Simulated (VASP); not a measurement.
# BiSb (R3m) in VASP: a series of runs

Runs on BiSb. Level: LDA. Tasks: single point.

All numbers are computed with VASP 6.6.1; they aren't measurements. Logs are shortened: lines on timing, memory, paths and dates and some standing lists are left out, and cuts for length are marked.

**1. The cell of the first run**

It takes space group R3m (No. 160, trigonal). The conventional cell has a = 4.481 Å, b = 4.481 Å, c = 10.849 Å, α = 90.00°, β = 90.00°, γ = 120.00°. Sb (site symmetry 3m) has 6 Bi at 3.04 to 3.28 Å within 4.0 Å. Bi (site symmetry 3m) has 6 Sb at 3.04 to 3.28 Å within 4.0 Å.

**2. Single point, LDA**

INCAR reads:

```
SYSTEM = BiSb
PREC = Accurate
ENCUT = 500
EDIFF = 1E-6
ISMEAR = 0
SIGMA = 0.03
LREAL = .FALSE.
LASPH = .TRUE.
NELM = 120
ALGO = Normal
ISIF = 2
LWAVE = .FALSE.
LCHARG = .FALSE.
NBANDS = 17
GGA_COMPAT = .FALSE.
```

KPOINTS reads:

```
Automatic mesh
0
G
  9 9 9
  0 0 0
```

POSCAR reads:

```
BiSb
1.0
    2.2403752942      1.2934812792      3.6162644416
   -2.2403752942      1.2934812792      3.6162644416
    0.0000000000     -2.5869625584      3.6162644416
Sb Bi
1 1
Direct
    0.7561232414      0.7561232414      0.7561232414
    0.2364726165      0.2364726165      0.2364726165
```

Potentials or basis: VASP PAW LDA potentials, release 64 (Sb, Bi_d).

Run with:

```
cat potpaw_LDA.64/Sb/POTCAR potpaw_LDA.64/Bi_d/POTCAR > POTCAR
mpirun -np 1 vasp_std > vasp.out
```

OUTCAR:

```text
SYSTEM = BiSb
   PREC = Accurate
   ENCUT = 500
   EDIFF = 1E-6
   ISMEAR = 0
   LREAL = .FALSE.
   LASPH = .TRUE.
   NELM = 120
   ISIF = 2

 ion  position               nearest neighbor table
   1  0.756  0.756  0.756-   2 3.04   2 3.04   2 3.04   2 3.28   2 3.28   2 3.28
   2  0.236  0.236  0.236-   1 3.04   1 3.04   1 3.04   1 3.28   1 3.28   1 3.28

  LATTYP: Found a trigonal (rhomboedric) cell.
 ALAT       =     4.4463180037
 COS(alpha) =     0.4922259477

  Lattice vectors:

 A1 = (   2.2403752942,   1.2934812792,   3.6162644416)
 A2 = (  -2.2403752942,   1.2934812792,   3.6162644416)
 A3 = (   0.0000000000,  -2.5869625584,   3.6162644416)

Analysis of symmetry for initial positions (statically):
=====================================================================
 Subroutine PRICEL returns:
 Original cell was already a primitive cell.

 Routine SETGRP: Setting up the symmetry group for a
 trigonal (rhombohedral) supercell.

 Subroutine GETGRP returns: Found  6 space group operations
 (whereof  6 operations were pure point group operations)
 out of a pool of 12 trial point group operations.

The static configuration has the point symmetry C_3v.

Analysis of symmetry for dynamics (positions and initial velocities):
=====================================================================
 Subroutine PRICEL returns:
 Original cell was already a primitive cell.

 Routine SETGRP: Setting up the symmetry group for a
 trigonal (rhombohedral) supercell.

 Subroutine GETGRP returns: Found  6 space group operations
 (whereof  6 operations were pure point group operations)
 out of a pool of 12 trial point group operations.

The dynamic configuration has the point symmetry C_3v.

 Subroutine INISYM returns: Found  6 space group operations
 (whereof  6 operations are pure point group operations),
 and found     1 'primitive' translations

----------------------------------------------------------------------------------------

                                     Primitive cell

  volume of cell :      62.8771

  direct lattice vectors                    reciprocal lattice vectors
     2.240375294  1.293481279  3.616264442     0.223176894  0.128851240  0.092176150
    -2.240375294  1.293481279  3.616264442    -0.223176894  0.128851240  0.092176150
     0.000000000 -2.586962558  3.616264442     0.000000000 -0.257702480  0.092176150

  length of vectors
     4.446318004  4.446318004  4.446318004     0.273691452  0.273691452  0.273691452

  position of ions in fractional coordinates (direct lattice)
     0.756123241  0.756123241  0.756123241
     0.236472617  0.236472617  0.236472617

[... 77 lines left out ...]
   LREAL  =      F    real-space projection
   EDIFFG = 0.1E-04   stopping-criterion for IOM
   NSW    =      0    number of steps for IOM
   IBRION =     -1    ionic relax: 0-MD 1-quasi-New 2-CG
   NFREE  =      0    steps in history (QN), initial steepest desc. (CG)
   ISIF   =      2    stress and relaxation
   ISYM   =      2    0-nonsym 1-usesym 2-fastsym
   POTIM  = 0.5000    time-step for ionic-motion
   TEBEG  =    0.0;   TEEND  =   0.0 temperature during run
   PSTRESS=    0.0 pullay stress
   NELECT =      20.0000    total number of electrons
   NUPDOWN=      -1.0000    fix difference up-down
   EMIN   =  10.00;   EMAX   =-10.00  energy-range for DOS
   EFERMI =   0.00;   METHOD = LEGACY
   ISMEAR =     0;   SIGMA  =   0.03  broadening in eV -4-tet -1-fermi 0-gaus
   EFERMI_NEDOS =   21; number of points for ismear=-14 and -15
   IALGO  =     38    algorithm
   IMIX   =      4    mixing-type and parameters
     AMIX     =   0.40;   BMIX     =  1.00
     AMIX_MAG =   1.60;   BMIX_MAG =  1.00
  volume/ion in A,a.u.               =      31.44       212.16
  Fermi-wavevector in a.u.,A,eV,Ry     =   1.117517  2.111800 16.991550  1.248844
  Thomas-Fermi vector in A             =   2.254140
   LORBIT       =      0    0 simple, 1 ext, 2 COOP (PROOUT), +10 PAW based schemes
   GGA     = CA    functional components
   LHFCALC =     F    Hartree Fock is set to
   AEXX    =    0.0000 exact exchange contribution
   IVDW    =     0    specifies the selected vdW correction
   LEPSILON=     F    determine dielectric tensor
   LRPA    =     F    only Hartree local field effects (RPA)
 non-spin polarized calculation
 Gauss-broadening in eV      SIGMA  =   0.03
  energy-cutoff  :      500.00
  volume of cell :       62.88
 maximum number of plane-waves:      1615
   NGX = 17   NGY = 17   NGZ = 17

 number of electron      19.9999999 magnetization

 Free energy of the ion-electron system (eV)
  ---------------------------------------------------
  ext. energy  EPLUGINS =         0.00000000
  ---------------------------------------------------
  free energy    TOTEN  =        -9.37356464 eV

  energy without entropy =       -9.37356111  energy(sigma->0) =       -9.37356288

 E-fermi :   6.9361     XC(G=0):  -9.9577

 val. band max:        6.8735065229   @ k =   0.2222   0.2222   0.1111
 cond. band min:       6.9959886286   @ k =   0.4444   0.4444   0.4444
 fundamental gap:      0.1224821057
 Fermi energy:         6.9360833450

 k-point     1 :       0.0000    0.0000    0.0000
  band No.  band energies     occupation
      1     -15.9457      2.00000
      2     -15.9457      2.00000
      3     -15.9319      2.00000
      4     -15.9319      2.00000
      5     -15.9289      2.00000
      6      -6.1370      2.00000
[... 457 lines left out ...]
      4     -15.9175      2.00000
      5     -15.9157      2.00000
      6      -4.2584      2.00000
[... 9 lines left out ...]
     16      16.5492      0.00000
     17      17.9181      0.00000

 [... further k-points ...]

------------------------ aborting loop because EDIFF is reached ----------------------------------------

  FORCE on cell =-STRESS in cart. coord.  units (eV):
  Direction    XX          YY          ZZ          XY          YZ          ZX
  --------------------------------------------------------------------------------------
  -------------------------------------------------------------------------------------
  Total       -0.5396757     -0.5396757      0.1473650      0.0000000     -0.0000000      0.0000000
  in kB      -13.7515320    -13.7515320      3.7550218      0.0000000     -0.0000000      0.0000000
  external PRESSURE =      -7.9160141 kB  Pullay stress =       0.0000000 kB

 VOLUME and BASIS-vectors are now :
 -----------------------------------------------------------------------------
  energy-cutoff  :      500.00
  volume of cell :       62.88
      direct lattice vectors                 reciprocal lattice vectors
     2.240375294  1.293481279  3.616264442     0.223176894  0.128851240  0.092176150
    -2.240375294  1.293481279  3.616264442    -0.223176894  0.128851240  0.092176150
     0.000000000 -2.586962558  3.616264442     0.000000000 -0.257702480  0.092176150

 POSITION                                       TOTAL-FORCE (eV/Angst)
 -----------------------------------------------------------------------------------
      0.00000      0.00000      8.20302         0.000000      0.000000      0.175870
      0.00000      0.00000      2.56544         0.000000      0.000000     -0.175870
 -----------------------------------------------------------------------------------
    total drift:                                0.000000     -0.000000     -0.000332

  FREE ENERGIE OF THE ION-ELECTRON SYSTEM (eV)
  ---------------------------------------------------
  free  energy   TOTEN  =        -9.3735646435 eV

  energy  without entropy=       -9.3735611116  energy(sigma->0) =       -9.37356288
```

stdout:

```text
POSCAR found type information on POSCAR SbBi
 POSCAR found :  2 types and       2 ions
 scaLAPACK will be used
 LDA part: xc-table for (Slater(with rela. corr.)+CA(PZ))
 , standard interpolation
 POSCAR, INCAR and KPOINTS ok, starting setup
 FFT: planning ... GRIDC
 FFT: planning ... GRID_SOFT
 FFT: planning ... GRID
 WAVECAR not read
 entering main loop
```

Run time: 58 s. Hardware: 1 thread of Intel Xeon 8481C, shared host; peak memory 0.21 GiB.

Results:

* Free energy: -9.3736 eV
* Pressure: -0.8 GPa
* Largest force: 0.176 eV/Å
* Band gap on the k mesh: 0.12 eV (least direct gap 0.46 eV)

Forces on the atoms (eV/Å):
```
Sb   0.000  0.000  0.176
Bi   0.000  0.000 -0.176
```

Caveat: the cell differs from its parent crystal (atoms shifted along a free coordinate, c/a of the conventional cell at fixed volume 2.4212); spin-orbit coupling is left out, which moves the levels of the heavy elements. A k mesh can miss the band edges.

**3. Single point, LDA (31.44 Å³/atom, c/a of the conventional cell at fixed volume 2.6258)**

INCAR reads:

```
  PREC = Accurate
  ENCUT = 500
  EDIFF = 1E-6
  ISMEAR = 0
  SIGMA = 0.03
  LREAL = F
  LASPH = T
  NELM = 120
  ALGO = Normal
  ISIF = 2
  LWAVE = F
  LCHARG = T
  LELF = T
  LVHAR = T
  NBANDS = 17
  GGA_COMPAT = F
```

KPOINTS reads:

```
regular mesh
0
Gamma
  9 9 9
```

POSCAR reads:

```
BiSb
1.0
    2.1806055608      1.2589732075      3.8172227210
   -2.1806055608      1.2589732075      3.8172227210
    0.0000000000     -2.5179464150      3.8172227210
Sb Bi
1 1
Direct
    0.7635260335      0.7635260335      0.7635260335
    0.2364726165      0.2364726165      0.2364726165
```

Potentials or basis: VASP PAW LDA potentials, release 64 (Sb, Bi_d).

Run with:

```
cat potpaw_LDA.64/Sb/POTCAR potpaw_LDA.64/Bi_d/POTCAR > POTCAR
mpirun -np 1 vasp_std > vasp.out
```

It took 47 s on 1 thread of Intel Xeon 8481C, shared host; peak memory 0.23 GiB.

It converged, with:

- Free energy: -9.3888 eV
- Pressure: 0.3 GPa
- Largest force: 0.032 eV/Å
- Band gap on the k mesh: 0.20 eV (least direct gap 0.59 eV)

Forces on the atoms (eV/Å):
```
Sb   0.000  0.000  0.032
Bi   0.000  0.000 -0.032
```

Stress tensor (GPa, compression positive):
```
 0.65  0.00  0.00
 0.00  0.65  0.00
 0.00  0.00 -0.54
```

Levels at points of the mesh, in eV from the valence-band top:
```csv
k point,band 6,band 7,band 8,band 9,band 10,band 11,band 12,band 13,band 14,band 15
"(0.00, 0.00, 0.00)",-13.07,-5.83,-1.81,-1.32,-1.32,2.73,3.10,3.10,5.41,5.60
```

Caveat: the cell differs from its parent crystal (c/a of the conventional cell at fixed volume 2.6258); spin-orbit coupling is left out, which moves the levels of the heavy elements. A k mesh can miss the band edges.
